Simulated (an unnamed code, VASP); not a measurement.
**Two plane-wave programs on TiTe2**

File INCAR:

```
SYSTEM = TiTe2
ALGO = Normal ; EDIFF = 1E-6
EDIFFG = -0.001 ; ENCUT = 600
GGA = PE ; IBRION = 2
ISIF = 3 ; ISMEAR = -1
IVDW = 12 ; LASPH = .True.
LCHARG = .False. ; LREAL = .False.
LWAVE = .False. ; NELM = 80
NSW = 80 ; PREC = Accurate
SIGMA = 0.15
```

File KPOINTS:

```
k-points
0
Gamma
  15 15 8
  0 0 0
```

The input POSCAR:

```
TiTe2
1.0
    3.6969231748      0.0000000000      0.0000000000
   -1.8484615874      3.2016293852      0.0000000000
    0.0000000000      0.0000000000      6.3839779850
Ti Te
1 2
Direct
    0.0000000000      0.0000000000      0.0000000000
    0.6666666667      0.3333333333      0.2710897895
    0.3333333333      0.6666666667      0.7289102105
```

Input for the unnamed code:

```yaml
crystal:
  lattice:
    - [3.6969231748, 0.0, 0.0]
    - [-1.8484615874, 3.2016293852, 0.0]
    - [0.0, 0.0, 6.383977985]
  atoms:
    - { symbol: Ti, position: [0.0, 0.0, 0.0] }
    - { symbol: Te, position: [0.6666666667, 0.3333333333, 0.2710897895] }
    - { symbol: Te, position: [0.3333333333, 0.6666666667, 0.7289102105] }
basis:
  ecutwfc: 600.0
kpoints:
  mp_grid: { grid: [15, 15, 8] }
hamiltonian:
  xc: pbe
  dispersion: d3bj
  pseudopotentials: { kind: paw }
scf:
  occupations: { method: fermi_dirac, width: 0.15 }
output:
  forces: true
  stress: true
  eigenvalues: true
relax:
  adjacent_minimum: "off"
  f_tol: 0.001
  max_steps: 60
  cell: { stress_tol: 0.01 }
```

Alike in both runs: task relaxation of cell and atoms; functional PBE; dispersion D3(BJ); k mesh 15 × 15 × 8; occupations fermi-dirac, width 0.15 eV; no spin polarisation.

```csv
,VASP,unnamed code
version,VASP 6.6.1,unnamed code
potentials or method,"VASP PAW PBE potentials, release 64 (Ti_sv, Te)","scalar-relativistic, plane waves, PAW"
plane-wave cutoff (eV),600,600
valence electrons in the cell,24,44
```

VASP gave:

* gap on the k mesh at the Fermi level, each at its own relaxed structure (eV): none
* relaxed volume (Å³/atom): 25.18
* relaxed length of the cell vector where the two differ most in proportion (Å): 6.384

**Question.** Estimate the unnamed code's values.

**Answer.** gap on the k mesh at the Fermi level, each at its own relaxed structure (eV): none; relaxed volume (Å³/atom): 25.21; relaxed length of the cell vector where the two differ most in proportion (Å): 6.389.

A gap of «none» marks a metal or a gap that the smearing closes. VASP's potentials hold 24 valence electrons a cell and the unnamed code's 44, so a difference there can come from the potentials and not from the codes.

Neither program's run includes spin-orbit coupling.

Cost of the runs:

|  | unnamed code | VASP |
| --- | --- | --- |
| wall time | 55 s | not given |
| run on | 4 threads | 1 core |
| processor | Intel Xeon at 2.7 GHz | AMD EPYC 9R45 (Zen 5) |
| launch command | `dft run input.yaml --threads 4 --pin off --max-ram 10240MiB --backend cpu --events-out ev --progress --plain --runs-dir out` | `mpirun -np 1 vasp_std > vasp.out` |

Each run was timed once on a host shared with other jobs, which can slow it. The unnamed code's time covers its whole relaxation, of 5 steps. The unnamed code was a development build.
